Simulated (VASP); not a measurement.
## GaSi2P: single point with HSE06

Crystal: GaSi2P.

```
Si P Ga
1.0
     2.71639   -2.71639    0.00000
     0.00000    0.00000    5.43279
    -5.43731   -5.43731    0.00000
Si P Ga
4 2 2
Cartesian
  -5.4331 -5.4331 0.0682
  -1.3464 -1.3464 1.4338
  -0.0028 -2.7192 2.7846
  1.3477 -1.3686 4.1502
  -4.0715 -4.0715 1.2714
  -1.3644 -4.0808 3.9878
  -2.6846 -2.6846 5.3758
  -2.7514 -5.4678 2.6594
```

```
Program                            : VASP 6.6.1
Task                               : single point
Functional                         : HSE06
Potentials or basis                : VASP PAW PBE potentials, release 64 (Si, P, Ga_d)
Cutoff                             : 400 eV
k mesh                             : 4 × 3 × 2
Occupations                        : fermi-dirac, width 0.05 eV
Spin                               : no spin polarisation
Dipole correction                  : no
Grid for exact exchange (PRECFOCK) : Normal
Further INCAR settings             : ALGO = Normal; EDIFF = 1e-06; NBANDS = 36
Share of exact exchange            : 0.25
Screening parameter                : 0.2079 1/Å
```

- Pressure: 0.6 GPa
- Largest force: 0.148 eV/Å
- Band gap on the k mesh: 1.56 eV (least direct gap 1.58 eV)

Forces in eV/Å, atoms in the order of the input:
```
Si   0.029  0.029  0.016
Si   0.054  0.054  0.054
Si  -0.029 -0.029  0.016
Si  -0.054 -0.054  0.054
P   -0.092 -0.092 -0.072
P    0.092  0.092 -0.072
Ga  -0.002 -0.002  0.002
Ga   0.002  0.002  0.002
```

Stress tensor (GPa, compression positive):
```
 0.91 -0.05  0.00
-0.05  0.91  0.00
 0.00  0.00  0.09
```

Levels at points of the mesh, in eV from the valence-band top:
| k point | band 24 | band 25 | band 26 | band 27 | band 28 | band 29 |
| --- | --- | --- | --- | --- | --- | --- |
| (0.00, 0.00, 0.00) | -0.12 | 0.00 | 0.00 | 1.58 | 1.76 | 3.02 |
| (0.50, 0.00, 0.00) | -3.19 | -1.21 | -1.21 | 1.56 | 1.56 | 1.75 |
| (0.00, 0.00, 0.50) | -1.37 | -0.54 | -0.25 | 1.96 | 2.48 | 3.90 |
| (0.50, 0.00, 0.50) | -3.04 | -2.51 | -2.51 | 2.82 | 2.82 | 2.88 |

It took 73 min on 1 thread of Intel Xeon 8259CL (shared host), peak memory 0.39 GiB.

Caveat: the PAW data sets were made with another functional, which shifts forces and pressure a little. A k mesh can miss the band edges.
